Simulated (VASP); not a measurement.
# LaB6 (Pm-3m) in VASP: single point with PBEsol

Aim: the single point of LaB6 with PBEsol.

Program: VASP 6.6.1. These are calculated values, not measurements. Logs are shortened: lines on timing, memory, paths and dates and some standing lists are left out, and cuts for length are marked.

### 1 The cell of the first run

The structure is cubic, space group Pm-3m (No. 221). The conventional cell has a = 4.129 Å, b = 4.129 Å, c = 4.129 Å, α = 90.00°, β = 90.00°, γ = 90.00°. Within 4.2 Å of La (site symmetry m-3m) lie 24 B at 3.03 Å and 6 La at 4.13 Å. Within 2.2 Å of B (site symmetry 4mm) lie 5 B at 1.65 to 1.75 Å.

### 2 Single point, PBEsol

Contents of INCAR:

```
SYSTEM = LaB6
ALGO = Normal
EDIFF = 1E-6
ENCUT = 500
GGA = PS
GGA_COMPAT = .False.
ISIF = 2
ISMEAR = 0
LASPH = .True.
LCHARG = .False.
LMAXMIX = 6
LREAL = .False.
LWAVE = .False.
NBANDS = 24
NELM = 200
PREC = Accurate
SIGMA = 0.1
```

Contents of KPOINTS:

```
k-points
0
Gamma
  14 14 14
  0 0 0
```

Contents of POSCAR:

```
LaB6
1.0
    4.1294679900      0.0000000000      0.0000000000
    0.0000000000      4.1294679900      0.0000000000
    0.0000000000      0.0000000000      4.1294679900
La B
1 6
Direct
    0.0000000000      0.0000000000      0.0000000000
    0.8003387736      0.5000000000      0.5000000000
    0.1996612264      0.5000000000      0.5000000000
    0.5000000000      0.5000000000      0.8003387736
    0.5000000000      0.5000000000      0.1996612264
    0.5000000000      0.1996612264      0.5000000000
    0.5000000000      0.8003387736      0.5000000000
```

Potentials or basis: VASP PAW PBE potentials, release 64 (La, B).

Command:

```bash
> cat potpaw_PBE.64/La/POTCAR potpaw_PBE.64/B/POTCAR > POTCAR
> mpirun -np 1 vasp_std > vasp.out
```

OUTCAR:

```text
SYSTEM = LaB6
   EDIFF = 1E-6
   ENCUT = 500
   GGA = PS
   ISIF = 2
   ISMEAR = 0
   LASPH = .True.
   LREAL = .False.
   NELM = 200
   PREC = Accurate

 ion  position               nearest neighbor table
   1  0.000  0.000  0.000-
   2  0.800  0.500  0.500-   3 1.65   5 1.75   6 1.75   4 1.75   7 1.75
   3  0.200  0.500  0.500-   2 1.65   5 1.75   6 1.75   4 1.75   7 1.75
   4  0.500  0.500  0.800-   5 1.65   3 1.75   6 1.75   2 1.75   7 1.75
   5  0.500  0.500  0.200-   4 1.65   3 1.75   6 1.75   2 1.75   7 1.75
   6  0.500  0.200  0.500-   7 1.65   5 1.75   3 1.75   2 1.75   4 1.75
   7  0.500  0.800  0.500-   6 1.65   5 1.75   3 1.75   2 1.75   4 1.75

  LATTYP: Found a simple cubic cell.
 ALAT       =     4.1294679900

  Lattice vectors:

 A1 = (   4.1294679900,   0.0000000000,   0.0000000000)
 A2 = (   0.0000000000,   4.1294679900,   0.0000000000)
 A3 = (   0.0000000000,   0.0000000000,   4.1294679900)

Analysis of symmetry for initial positions (statically):
=====================================================================
 Subroutine PRICEL returns:
 Original cell was already a primitive cell.

 Routine SETGRP: Setting up the symmetry group for a
 simple cubic supercell.

 Subroutine GETGRP returns: Found 48 space group operations
 (whereof 48 operations were pure point group operations)
 out of a pool of 48 trial point group operations.

The static configuration has the point symmetry O_h .

Analysis of symmetry for dynamics (positions and initial velocities):
=====================================================================
 Subroutine PRICEL returns:
 Original cell was already a primitive cell.

 Routine SETGRP: Setting up the symmetry group for a
 simple cubic supercell.

 Subroutine GETGRP returns: Found 48 space group operations
 (whereof 48 operations were pure point group operations)
 out of a pool of 48 trial point group operations.

The dynamic configuration has the point symmetry O_h .

 Subroutine INISYM returns: Found 48 space group operations
 (whereof 48 operations are pure point group operations),
 and found     1 'primitive' translations

----------------------------------------------------------------------------------------

                                     Primitive cell

  volume of cell :      70.4178

  direct lattice vectors                    reciprocal lattice vectors
     4.129467990  0.000000000  0.000000000     0.242161945  0.000000000  0.000000000
     0.000000000  4.129467990  0.000000000     0.000000000  0.242161945  0.000000000
[... 102 lines left out ...]
   ISYM   =      2    0-nonsym 1-usesym 2-fastsym
   POTIM  = 0.5000    time-step for ionic-motion
   TEBEG  =    0.0;   TEEND  =   0.0 temperature during run
   PSTRESS=    0.0 pullay stress
   NELECT =      29.0000    total number of electrons
   NUPDOWN=      -1.0000    fix difference up-down
   EMIN   =  10.00;   EMAX   =-10.00  energy-range for DOS
   EFERMI =   0.00;   METHOD = LEGACY
   ISMEAR =     0;   SIGMA  =   0.10  broadening in eV -4-tet -1-fermi 0-gaus
   EFERMI_NEDOS =   21; number of points for ismear=-14 and -15
   IALGO  =     38    algorithm
   IMIX   =      4    mixing-type and parameters
     AMIX     =   0.40;   BMIX     =  1.00
     AMIX_MAG =   1.60;   BMIX_MAG =  1.00
  volume/ion in A,a.u.               =      10.06        67.89
  Fermi-wavevector in a.u.,A,eV,Ry     =   1.217998  2.301683 20.184517  1.483520
  Thomas-Fermi vector in A             =   2.353300
   LORBIT       =      0    0 simple, 1 ext, 2 COOP (PROOUT), +10 PAW based schemes
   GGA     = PS    functional components
   LHFCALC =     F    Hartree Fock is set to
   AEXX    =    0.0000 exact exchange contribution
   IVDW    =     0    specifies the selected vdW correction
   LEPSILON=     F    determine dielectric tensor
   LRPA    =     F    only Hartree local field effects (RPA)
 non-spin polarized calculation
 Gauss-broadening in eV      SIGMA  =   0.10
  energy-cutoff  :      500.00
  volume of cell :       70.42
 maximum number of plane-waves:      1809
   NGX = 15   NGY = 15   NGZ = 15

 number of electron      29.0000003 magnetization

 Free energy of the ion-electron system (eV)
  ---------------------------------------------------
  ext. energy  EPLUGINS =         0.00000000
  ---------------------------------------------------
  free energy    TOTEN  =       -51.52910791 eV

  energy without entropy =      -51.52415125  energy(sigma->0) =      -51.52662958

 E-fermi :   8.6406     XC(G=0): -11.4516

 val. band max:        8.6102849094   @ k =   0.5000   0.2857   0.1429
 cond. band min:       8.6617923911   @ k =   0.2143   0.1429   0.1429
 fundamental gap:      0.0515074816
 Fermi energy:         8.6406214698

 k-point     1 :       0.0000    0.0000    0.0000
  band No.  band energies     occupation
      1     -24.2996      2.00000
      2      -8.0522      2.00000
      3      -8.0522      2.00000
      4      -8.0522      2.00000
      5      -6.9748      2.00000
      6       0.6515      2.00000
[... 637 lines left out ...]
     23      11.2602      0.00000
     24      11.7345      0.00000

 [... further k-points ...]

------------------------ aborting loop because EDIFF is reached ----------------------------------------

  FORCE on cell =-STRESS in cart. coord.  units (eV):
  Direction    XX          YY          ZZ          XY          YZ          ZX
  --------------------------------------------------------------------------------------
  -------------------------------------------------------------------------------------
  Total        0.0874078      0.0874078      0.0874078      0.0000000      0.0000000      0.0000000
  in kB        1.9887421      1.9887421      1.9887421      0.0000000      0.0000000      0.0000000
  external PRESSURE =       1.9887421 kB  Pullay stress =       0.0000000 kB

 VOLUME and BASIS-vectors are now :
 -----------------------------------------------------------------------------
  energy-cutoff  :      500.00
  volume of cell :       70.42
      direct lattice vectors                 reciprocal lattice vectors
     4.129467990  0.000000000  0.000000000     0.242161945  0.000000000  0.000000000
     0.000000000  4.129467990  0.000000000     0.000000000  0.242161945  0.000000000
     0.000000000  0.000000000  4.129467990     0.000000000  0.000000000  0.242161945

 POSITION                                       TOTAL-FORCE (eV/Angst)
 -----------------------------------------------------------------------------------
      0.00000      0.00000      0.00000         0.000000      0.000000      0.000000
      3.30497      2.06473      2.06473         0.034796     -0.000000      0.000000
      0.82449      2.06473      2.06473        -0.034796      0.000000     -0.000000
      2.06473      2.06473      3.30497         0.000000      0.000000      0.034796
      2.06473      2.06473      0.82449         0.000000     -0.000000     -0.034796
      2.06473      0.82449      2.06473         0.000000     -0.034796     -0.000000
      2.06473      3.30497      2.06473         0.000000      0.034796      0.000000
 -----------------------------------------------------------------------------------
    total drift:                               -0.000000      0.000000      0.000000

  FREE ENERGIE OF THE ION-ELECTRON SYSTEM (eV)
  ---------------------------------------------------
  free  energy   TOTEN  =       -51.5291079075 eV

  energy  without entropy=      -51.5241512462  energy(sigma->0) =      -51.52662958
```

stdout:

```text
POSCAR found type information on POSCAR LaB
 POSCAR found :  2 types and       7 ions
 scaLAPACK will be used
 -----------------------------------------------------------------------------
|                                                                             |
|                                                                             |
|     You enforced a specific xc type in the INCAR file but a different       |
|     I HOPE YOU KNOW WHAT YOU ARE DOING!                                     |
|                                                                             |
 -----------------------------------------------------------------------------

 LDA part: xc-table for (Slater+PW92), standard interpolation
 POSCAR, INCAR and KPOINTS ok, starting setup
 FFT: planning ... GRIDC
 FFT: planning ... GRID_SOFT
 FFT: planning ... GRID
 WAVECAR not read
 entering main loop
```

Wall time 2.9 min (1 thread of Intel Xeon Platinum 8375C at 2.90GHz (Ice Lake), shared host); peak memory 0.32 GiB.

Results:

| Quantity | Value |
| --- | --- |
| Free energy | -51.5291 eV |
| Pressure | 0.2 GPa |
| Largest force | 0.035 eV/Å |
| Band gap on the k mesh | zero (an odd number of electrons rules out a gap without spin polarisation) |

Forces in eV/Å, atoms in the order of the input:
```
La   0.000  0.000  0.000
B    0.035  0.000  0.000
B   -0.035  0.000  0.000
B    0.000  0.000  0.035
B    0.000  0.000 -0.035
B    0.000 -0.035  0.000
B    0.000  0.035  0.000
```

Caveat: the PAW data sets were made with another functional, which shifts forces and pressure a little; spin-orbit coupling is left out, which moves the levels of the heavy elements; an odd number of electrons without spin polarisation forces a metal; a magnetic or distorted state may lie lower.

The gap in the log of VASP goes by the Fermi energy; the results here count the filled bands.